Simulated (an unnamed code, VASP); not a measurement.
One calculation of CdF2, two programs

```
Cd F
1.0
     0.00000    2.69418    2.69418
     2.55166    0.00000    2.69418
     2.55166    2.69418    0.00000
Cd F
1 2
Direct
  0.00000 0.00000 0.00000
  0.25000 0.25000 0.25000
  0.75000 0.75000 0.75000
```

Change from the starting cell: uniaxial_x strain -5.3%.

Alike in both runs: task single point; functional r2SCAN; k mesh 8 × 8 × 8; no spin polarisation.

|  | VASP | unnamed code |
| --- | --- | --- |
| version | VASP 6.6.1 | unnamed code |
| potentials or method | VASP PAW PBE potentials, release 64 (Cd_sv_GW, F) | plane waves, PAW |
| plane-wave cutoff (eV) | 770 | 500 |
| occupations | gaussian, width 0.01 eV | fixed |
| valence electrons in the cell | 34 | 34 |

VASP gave:

* gap on the k mesh at the Fermi level (eV): 3.90
* pressure (GPa): 6.5
* traceless stress, the component that is largest in VASP (GPa): 4.52

Problem. Estimate the unnamed code's values.

Solution. gap on the k mesh at the Fermi level (eV): 3.91; pressure (GPa): 7.0; traceless stress, the component that is largest in VASP (GPa): 4.50.

VASP's potentials were made for PBE, not for r2SCAN.

Cost of the runs:

- unnamed code: 2.5 s of wall time on 4 threads (processor not recorded), started by `dft run input.yaml --threads 4 --pin off --max-ram 3686MiB --backend cpu --events-out ev --progress --plain --runs-dir out`.

Each time is that of a single run on a host shared with other jobs, which can slow it. A time includes anything else that the run computed. The unnamed code was a development build.
